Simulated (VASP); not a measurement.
# AlC (P-3m1) in VASP: notebook, part 2 of 2

VASP 6.6.1.

**4. Single point, PBE**

File INCAR:

```
SYSTEM = AlC
ALGO = Normal
EDIFF = 1E-6
ENCUT = 600
GGA = PE
GGA_COMPAT = .FALSE.
ISIF = 2
ISMEAR = 0
LASPH = .TRUE.
LCHARG = .FALSE.
LREAL = .FALSE.
LWAVE = .FALSE.
NBANDS = 15
NELM = 120
PREC = Accurate
SIGMA = 0.1
```

File KPOINTS:

```
k-points
0
G
  6 6 4
  0 0 0
```

File POSCAR:

```
AlC
1.0
    3.1272155867      0.0000000000      0.0000000000
   -1.5636077933      2.7082481412      0.0000000000
    0.0000000000      0.0000000000      5.7843174126
Al C
2 2
Direct
    0.6666666667      0.3333333333      0.7072790857
    0.3333333333      0.6666666667      0.2927209143
    0.0000000000      0.0000000000      0.1171193914
    0.0000000000      0.0000000000      0.8828806086
```

Potentials or basis: VASP PAW PBE potentials, release 64 (Al, C).

Run with:

```bash
$ cat potpaw_PBE.64/Al/POTCAR potpaw_PBE.64/C/POTCAR > POTCAR
$ mpirun -np 1 vasp_std > vasp.out
```

OUTCAR:

```text
SYSTEM = AlC
   EDIFF = 1E-6
   ENCUT = 600
   GGA = PE
   ISIF = 2
   ISMEAR = 0
   LASPH = .TRUE.
   LREAL = .FALSE.
   NELM = 120
   PREC = Accurate

 ion  position               nearest neighbor table
   1  0.667  0.333  0.707-   4 2.07   4 2.07   4 2.07   2 3.00   2 3.00   2 3.00
   2  0.333  0.667  0.293-   3 2.07   3 2.07   3 2.07   1 3.00   1 3.00   1 3.00
   3  0.000  0.000  0.117-   4 1.35   2 2.07   2 2.07   2 2.07
   4  0.000  0.000  0.883-   3 1.35   1 2.07   1 2.07   1 2.07

  LATTYP: Found a hexagonal cell.
 ALAT       =     3.1272155867
 C/A-ratio  =     1.8496701785

  Lattice vectors:

 A1 = (   3.1272155867,   0.0000000000,   0.0000000000)
 A2 = (  -1.5636077933,   2.7082481412,   0.0000000000)
 A3 = (   0.0000000000,   0.0000000000,   5.7843174126)

Analysis of symmetry for initial positions (statically):
=====================================================================
 Subroutine PRICEL returns:
 Original cell was already a primitive cell.

 Routine SETGRP: Setting up the symmetry group for a
 hexagonal supercell.

 Subroutine GETGRP returns: Found 12 space group operations
 (whereof 12 operations were pure point group operations)
 out of a pool of 24 trial point group operations.

The static configuration has the point symmetry D_3d.

Analysis of symmetry for dynamics (positions and initial velocities):
=====================================================================
 Subroutine PRICEL returns:
 Original cell was already a primitive cell.

 Routine SETGRP: Setting up the symmetry group for a
 hexagonal supercell.

 Subroutine GETGRP returns: Found 12 space group operations
 (whereof 12 operations were pure point group operations)
 out of a pool of 24 trial point group operations.

The dynamic configuration has the point symmetry D_3d.

 Subroutine INISYM returns: Found 12 space group operations
 (whereof 12 operations are pure point group operations),
 and found     1 'primitive' translations

----------------------------------------------------------------------------------------

                                     Primitive cell

  volume of cell :      48.9890

  direct lattice vectors                    reciprocal lattice vectors
     3.127215587  0.000000000  0.000000000     0.319773285  0.184621192  0.000000000
    -1.563607793  2.708248141  0.000000000     0.000000000  0.369242384  0.000000000
     0.000000000  0.000000000  5.784317413     0.000000000  0.000000000  0.172881246

  length of vectors
     3.127215587  3.127215587  5.784317413     0.369242384  0.369242384  0.172881246

  position of ions in fractional coordinates (direct lattice)
     0.666666667  0.333333333  0.707279086
     0.333333333  0.666666667  0.292720914
     0.000000000  0.000000000  0.117119391
     0.000000000  0.000000000  0.882880609

  ion indices of the primitive-cell ions
   primitive index   ion index
                 1           1
                 2           2
                 3           3
                 4           4

----------------------------------------------------------------------------------------
[... 52 lines left out ...]
   number of dos      NEDOS =    301   number of ions     NIONS =      4
   total plane-waves  NPLWV =  37632
   dimension x,y,z NGX =    28 NGY =   28 NGZ =   48
   dimension x,y,z NGXF=    56 NGYF=   56 NGZF=   96
   ions per type =               2   2
   NGX,Y,Z   is equivalent  to a cutoff of  14.89, 14.89, 13.80 a.u.
   NGXF,Y,Z  is equivalent  to a cutoff of  29.77, 29.77, 27.59 a.u.
 SYSTEM =  AlC
   PREC   = accura    normal or accurate (medium, high low for compatibility)
   ISTART =      0    job   : 0-new  1-cont  2-samecut
   ICHARG =      2    charge: 1-file 2-atom 10-const
   ISPIN  =      1    spin polarized calculation?
   LNONCOLLINEAR =      F non collinear calculations
   LSORBIT =      F    spin-orbit coupling
   LASPH  =      T    aspherical Exc in radial PAW
   ENCUT  =  600.0 eV  44.10 Ry    6.64 a.u.   6.25  6.25 11.55*2*pi/ulx,y,z
   NELM   =    120;   NELMIN=  2; NELMDL= -5     # of ELM steps
   EDIFF  = 0.1E-05   stopping-criterion for ELM
   LREAL  =      F    real-space projection
   EDIFFG = 0.1E-04   stopping-criterion for IOM
   NSW    =      0    number of steps for IOM
   IBRION =     -1    ionic relax: 0-MD 1-quasi-New 2-CG
   NFREE  =      0    steps in history (QN), initial steepest desc. (CG)
   ISIF   =      2    stress and relaxation
   ISYM   =      2    0-nonsym 1-usesym 2-fastsym
   POTIM  = 0.5000    time-step for ionic-motion
   TEBEG  =    0.0;   TEEND  =   0.0 temperature during run
   PSTRESS=    0.0 pullay stress
   NELECT =      14.0000    total number of electrons
   NUPDOWN=      -1.0000    fix difference up-down
   EMIN   =  10.00;   EMAX   =-10.00  energy-range for DOS
   EFERMI =   0.00;   METHOD = LEGACY
   ISMEAR =     0;   SIGMA  =   0.10  broadening in eV -4-tet -1-fermi 0-gaus
   EFERMI_NEDOS =   21; number of points for ismear=-14 and -15
   IALGO  =     38    algorithm
   IMIX   =      4    mixing-type and parameters
     AMIX     =   0.40;   BMIX     =  1.00
     AMIX_MAG =   1.60;   BMIX_MAG =  1.00
  volume/ion in A,a.u.               =      12.25        82.65
  Fermi-wavevector in a.u.,A,eV,Ry     =   1.078329  2.037747 15.820772  1.162794
  Thomas-Fermi vector in A             =   2.214265
   LORBIT       =      0    0 simple, 1 ext, 2 COOP (PROOUT), +10 PAW based schemes
   GGA     = PE    functional components
   LHFCALC =     F    Hartree Fock is set to
   AEXX    =    0.0000 exact exchange contribution
   IVDW    =     0    specifies the selected vdW correction
   LEPSILON=     F    determine dielectric tensor
   LRPA    =     F    only Hartree local field effects (RPA)
 non-spin polarized calculation
 Gauss-broadening in eV      SIGMA  =   0.10
  energy-cutoff  :      600.00
  volume of cell :       48.99
 maximum number of plane-waves:      1644
 NGX is ok and might be reduce to    28

 number of electron      14.0000000 magnetization

 Free energy of the ion-electron system (eV)
  ---------------------------------------------------
  ext. energy  EPLUGINS =         0.00000000
  ---------------------------------------------------
  free energy    TOTEN  =       -24.52090608 eV

  energy without entropy =      -24.51777861  energy(sigma->0) =      -24.51934235

 E-fermi :   6.7670     XC(G=0): -10.4795

 val. band max:        6.7311535468   @ k =   0.5000   0.0000   0.5000
 cond. band min:       6.8703452025   @ k =   0.3333   0.1667   0.0000
 fundamental gap:      0.1391916558
 Fermi energy:         6.7670392262

 k-point     1 :       0.0000    0.0000    0.0000
  band No.  band energies     occupation
      1      -8.8532      2.00000
      2      -3.5269      2.00000
      3      -1.8942      2.00000
      4       4.6414      2.00000
      5       4.6414      2.00000
      6       4.6816      2.00000
      7       9.5802      0.00000
      8       9.5802      0.00000
      9      10.7581      0.00000
     10      12.1772      0.00000
     11      15.0839      0.00000
     12      15.0839      0.00000
     13      15.6986      0.00000
     14      17.8387      0.00000
[... 401 lines left out ...]
      2      -1.1243      2.00000
      3       0.6437      2.00000
      4       0.6437      2.00000
      5       2.3508      2.00000
      6       3.3856      2.00000
      7       3.3856      2.00000
      8       8.7669      0.00000
      9       8.7669      0.00000
     10       8.9964      0.00000
     11      12.3007      0.00000
     12      12.3007      0.00000
     13      17.1515      0.00000
     14      17.1515      0.00000
     15      18.1569      0.00000

------------------------ aborting loop because EDIFF is reached ----------------------------------------

  FORCE on cell =-STRESS in cart. coord.  units (eV):
  Direction    XX          YY          ZZ          XY          YZ          ZX
  --------------------------------------------------------------------------------------
  -------------------------------------------------------------------------------------
  Total       -0.1194197     -0.1194197     -0.1144900     -0.0000000      0.0000000      0.0000000
  in kB       -3.9056044     -3.9056044     -3.7443792     -0.0000000      0.0000000      0.0000000
  external PRESSURE =      -3.8518626 kB  Pullay stress =       0.0000000 kB

 VOLUME and BASIS-vectors are now :
 -----------------------------------------------------------------------------
  energy-cutoff  :      600.00
  volume of cell :       48.99
      direct lattice vectors                 reciprocal lattice vectors
     3.127215587  0.000000000  0.000000000     0.319773285  0.184621192  0.000000000
    -1.563607793  2.708248141  0.000000000     0.000000000  0.369242384  0.000000000
     0.000000000  0.000000000  5.784317413     0.000000000  0.000000000  0.172881246

 POSITION                                       TOTAL-FORCE (eV/Angst)
 -----------------------------------------------------------------------------------
      1.56361      0.90275      4.09113        -0.000000     -0.000000     -0.201251
     -0.00000      1.80550      1.69319         0.000000      0.000000      0.201251
      0.00000      0.00000      0.67746        -0.000000     -0.000000     -0.406755
      0.00000      0.00000      5.10686         0.000000      0.000000      0.406755
 -----------------------------------------------------------------------------------
    total drift:                               -0.000000      0.000000      0.000000

  FREE ENERGIE OF THE ION-ELECTRON SYSTEM (eV)
  ---------------------------------------------------
  free  energy   TOTEN  =       -24.5209060800 eV

  energy  without entropy=      -24.5177786134  energy(sigma->0) =      -24.51934235
```

OSZICAR:

```text
N       E                     dE             d eps       ncg     rms          rms(c)
DAV:   1     0.161506184761E+02    0.16151E+02   -0.61697E+03   720   0.890E+02
DAV:   2    -0.250119190361E+02   -0.41163E+02   -0.37833E+02   983   0.133E+02
DAV:   3    -0.273033363173E+02   -0.22914E+01   -0.22720E+01   965   0.279E+01
DAV:   4    -0.273257188504E+02   -0.22383E-01   -0.22373E-01   881   0.342E+00
DAV:   5    -0.273260339884E+02   -0.31514E-03   -0.31513E-03   965   0.414E-01    0.831E+00
DAV:   6    -0.245056055273E+02    0.28204E+01   -0.65836E+00   857   0.159E+01    0.301E+00
DAV:   7    -0.245323123284E+02   -0.26707E-01   -0.11989E+00   804   0.603E+00    0.207E+00
DAV:   8    -0.245210519060E+02    0.11260E-01   -0.33831E-02   903   0.134E+00    0.622E-01
DAV:   9    -0.245206777086E+02    0.37420E-03   -0.10337E-02   966   0.720E-01    0.121E-01
DAV:  10    -0.245208427599E+02   -0.16505E-03   -0.87872E-04   909   0.194E-01    0.658E-02
DAV:  11    -0.245209125372E+02   -0.69777E-04   -0.15337E-04   965   0.864E-02    0.144E-02
DAV:  12    -0.245209059110E+02    0.66263E-05   -0.19196E-05   867   0.267E-02    0.920E-03
DAV:  13    -0.245209060800E+02   -0.16903E-06   -0.15873E-06   791   0.827E-03
   1 F= -.24520906E+02 E0= -.24519342E+02  d E =-.312747E-02
```

Run time: 20 s. Hardware: 1 thread of Intel Xeon 8481C, shared host; peak memory 0.18 GiB.

Results:

| Quantity | Value |
| --- | --- |
| Free energy | -24.5209 eV |
| Pressure | -0.4 GPa |
| Largest force | 0.407 eV/Å |
| Band gap on the k mesh | zero (bands 7 and 8 overlap by 3.35 eV) |

Forces on the atoms (eV/Å):
```
Al   0.000  0.000 -0.201
Al   0.000  0.000  0.201
C    0.000  0.000 -0.407
C    0.000  0.000  0.407
```

Caveat: the k points lie up to 0.39 Å⁻¹ apart, too coarse for converged energies and pressures of a metal.

**5. The runs side by side**

```tsv
cell	k mesh	smearing	gap on the mesh (eV)	pressure (GPa)	largest force (eV/Å)
a = 3.127, b = 3.127, c = 5.784 Å, angles 90.0, 90.0, 120.0°, 4 atoms, atomic positions A	7 × 7 × 3	gaussian 0.2 eV	none	-0.2	0.02
a = 3.115, b = 3.115, c = 5.797 Å, angles 90.0, 90.0, 120.0°, 4 atoms, atomic positions B	6 × 6 × 4	gaussian 0.1 eV	none	0.0	0.05
a = 3.127, b = 3.127, c = 5.784 Å, angles 90.0, 90.0, 120.0°, 4 atoms, atomic positions A	6 × 6 × 4	gaussian 0.1 eV	none	-0.4	0.41
```

Alike in all rows: task single point; level PBE; potentials or basis VASP PAW PBE potentials, release 64 (Al, C); no spin polarisation; cutoff (eV) 600.

Caveats: all runs use coarse meshes.

Absolute energies hang on the potentials; compare differences alone.

The gap in the log of VASP goes by the Fermi energy; the results here count the filled bands.